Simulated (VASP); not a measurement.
# Cr (P6/mmm) in VASP: further runs, part 2 of 2

VASP 6.6.1.

### Step 3. Single point, PBEsol (10.96 Å³/atom)

This run uses another cell than the first one, of 10.96 Å³/atom.

Contents of INCAR:

```
SYSTEM = Cr
  PREC = Accurate
  ENCUT = 520
  EDIFF = 1E-6
  ISMEAR = -1
  SIGMA = 0.1
  LREAL = .False.
  LASPH = .True.
  NELM = 100
  ALGO = Normal
  ISIF = 2
  LWAVE = .False.
  LCHARG = .False.
  GGA = PS
  NBANDS = 25
```

Contents of KPOINTS:

```
Automatic mesh
0
Gamma
  10 10 16
  0 0 0
```

Contents of POSCAR:

```
Cr
1.0
    4.1283973934      0.0000000000      0.0000000000
   -2.0641986967      3.5752970196      0.0000000000
    0.0000000000      0.0000000000      2.2284444285
Cr
3
Direct
    0.0000000000      1.0000000000      0.0000000000
    0.3333333333      0.6666666667      0.5000000000
    0.6666666667      0.3333333333      0.5000000000
```

Potentials or basis: VASP PAW PBE potentials, release 64 (Cr_pv).

On the command line:

```console
$ cat potpaw_PBE.64/Cr_pv/POTCAR > POTCAR
$ mpirun -np 1 vasp_std > vasp.out
```

OUTCAR:

```text
SYSTEM = Cr
   PREC = Accurate
   ENCUT = 520
   EDIFF = 1E-6
   ISMEAR = -1
   LREAL = .False.
   LASPH = .True.
   NELM = 100
   ISIF = 2
   GGA = PS

 ion  position               nearest neighbor table
   1  0.000  0.000  0.000-   2 2.63   3 2.63   2 2.63   3 2.63   2 2.63   2 2.63   3 2.63   3 2.63
                             3 2.63   3 2.63   2 2.63   2 2.63
   2  0.333  0.667  0.500-   3 2.38   3 2.38   3 2.38   1 2.63   1 2.63   1 2.63   1 2.63   1 2.63
                             1 2.63
   3  0.667  0.333  0.500-   2 2.38   2 2.38   2 2.38   1 2.63   1 2.63   1 2.63   1 2.63   1 2.63
                             1 2.63

  LATTYP: Found a hexagonal cell.
 ALAT       =     4.1283973934
 C/A-ratio  =     0.5397843803

  Lattice vectors:

 A1 = (   4.1283973934,   0.0000000000,   0.0000000000)
 A2 = (  -2.0641986967,   3.5752970196,   0.0000000000)
 A3 = (   0.0000000000,   0.0000000000,   2.2284444285)

Analysis of symmetry for initial positions (statically):
=====================================================================
 Subroutine PRICEL returns:
 Original cell was already a primitive cell.

 Routine SETGRP: Setting up the symmetry group for a
 hexagonal supercell.
[... 168 lines left out ...]

 E-fermi :  11.5121     XC(G=0): -14.1100

 val. band max:       11.5086227670   @ k =   0.3000   0.0000   0.4375
 cond. band min:      11.5136469197   @ k =   0.1000   0.1000   0.4375
 fundamental gap:      0.0050241527
 Fermi energy:        11.5121148682

 k-point     1 :       0.0000    0.0000    0.0000
  band No.  band energies     occupation
      1     -31.5454      2.00000
      2     -31.5454      2.00000
      3     -31.4934      2.00000
      4     -31.4934      2.00000
      5     -30.8257      2.00000
      6     -30.8257      2.00000
[... 661 lines left out ...]
     24      13.9872      0.00000
     25      14.0927      0.00000

 [... further k-points ...]

------------------------ aborting loop because EDIFF is reached ----------------------------------------

  FORCE on cell =-STRESS in cart. coord.  units (eV):
  Direction    XX          YY          ZZ          XY          YZ          ZX
  --------------------------------------------------------------------------------------
  -------------------------------------------------------------------------------------
  Total        2.1767335      2.1767335      2.5328871      0.0000000     -0.0000000      0.0000000
  in kB      106.0279638    106.0279638    123.3760836      0.0000000     -0.0000000      0.0000000
  external PRESSURE =     111.8106704 kB  Pullay stress =       0.0000000 kB

 VOLUME and BASIS-vectors are now :
 -----------------------------------------------------------------------------
  energy-cutoff  :      520.00
  volume of cell :       32.89
      direct lattice vectors                 reciprocal lattice vectors
     4.128397393  0.000000000  0.000000000     0.242224744  0.139848521  0.000000000
    -2.064198697  3.575297020  0.000000000     0.000000000  0.279697042  0.000000000
     0.000000000  0.000000000  2.228444429     0.000000000  0.000000000  0.448743521

 POSITION                                       TOTAL-FORCE (eV/Angst)
 -----------------------------------------------------------------------------------
      0.00000      0.00000      0.00000        -0.000000      0.000000      0.000000
     -0.00000      2.38353      1.11422        -0.000000      0.000000      0.000000
      2.06420      1.19177      1.11422         0.000000      0.000000     -0.000000
 -----------------------------------------------------------------------------------
    total drift:                               -0.000000      0.000000      0.000000

  FREE ENERGIE OF THE ION-ELECTRON SYSTEM (eV)
  ---------------------------------------------------
  free  energy   TOTEN  =       -29.7056989637 eV

  energy  without entropy=      -29.5641119337  energy(sigma->0) =      -29.63490545
```

OSZICAR:

```text
N       E                     dE             d eps       ncg     rms          rms(c)
DAV:   1     0.412901784699E+03    0.41290E+03   -0.20417E+04  6300   0.181E+03
DAV:   2    -0.152490415430E+02   -0.42815E+03   -0.41780E+03  6395   0.527E+02
DAV:   3    -0.338538791650E+02   -0.18605E+02   -0.18043E+02  7178   0.127E+02
DAV:   4    -0.343076487149E+02   -0.45377E+00   -0.45004E+00  7125   0.188E+01
DAV:   5    -0.343210910848E+02   -0.13442E-01   -0.13434E-01  7682   0.319E+00    0.247E+01
DAV:   6    -0.298004649191E+02    0.45206E+01   -0.24081E+01  6681   0.481E+01    0.277E+00
DAV:   7    -0.300330383122E+02   -0.23257E+00   -0.17019E+00  7924   0.164E+01    0.622E+00
DAV:   8    -0.297347303040E+02    0.29831E+00   -0.11861E+00  7896   0.107E+01    0.142E+00
DAV:   9    -0.297063388243E+02    0.28391E-01   -0.44340E-02  6832   0.253E+00    0.261E-01
DAV:  10    -0.297057074317E+02    0.63139E-03   -0.56410E-03  7748   0.685E-01    0.771E-02
DAV:  11    -0.297057070524E+02    0.37928E-06   -0.23048E-04  8728   0.130E-01    0.512E-02
DAV:  12    -0.297057034363E+02    0.36161E-05   -0.28790E-05  7364   0.529E-02    0.148E-02
DAV:  13    -0.297056991942E+02    0.42421E-05   -0.16500E-06  3845   0.127E-02    0.237E-03
DAV:  14    -0.297056989637E+02    0.23048E-06   -0.24320E-07  3247   0.566E-03
   1 F= -.29705699E+02 E0= -.29634905E+02  d E =-.141587E+00
```

stdout:

```text
POSCAR found type information on POSCAR Cr
 POSCAR found :  1 types and       3 ions
 scaLAPACK will be used
 -----------------------------------------------------------------------------
|                                                                             |
|                                                                             |
|     You enforced a specific xc type in the INCAR file but a different       |
|     I HOPE YOU KNOW WHAT YOU ARE DOING!                                     |
|                                                                             |
 -----------------------------------------------------------------------------

 LDA part: xc-table for (Slater+PW92), standard interpolation
 POSCAR, INCAR and KPOINTS ok, starting setup
 FFT: planning ... GRIDC
 FFT: planning ... GRID_SOFT
 FFT: planning ... GRID
 WAVECAR not read
 entering main loop
```

Run time: 51 s. Hardware: 1 thread of AMD EPYC 9R45 (Zen 5), shared host; peak memory 0.17 GiB.

What came out:

| Item | Value |
| --- | --- |
| Free energy | -29.7057 eV |
| Pressure | 11.2 GPa |
| Band gap on the k mesh | zero (bands 18 and 19 overlap by 0.95 eV) |

Levels at points of the mesh, in eV from the Fermi level:
```csv
k point,band 16,band 17,band 18,band 19,band 20,band 21
"(0.00, 0.00, 0.00)",-2.25,-2.01,-0.39,-0.39,1.44,1.44
"(0.50, 0.00, 0.00)",-1.97,-1.84,0.56,0.81,1.50,1.59
"(0.00, 0.00, 0.50)",-1.05,-1.05,0.09,0.09,1.71,1.71
"(0.50, 0.00, 0.50)",-1.46,-0.19,-0.13,0.95,1.09,1.68
```

Caveat: the cell stands under pressure; the PAW data sets were made with another functional, which shifts forces and pressure a little; the run has no spin polarisation. Spin polarisation is off, so any magnetic state and its effect on volume and gap are missing.
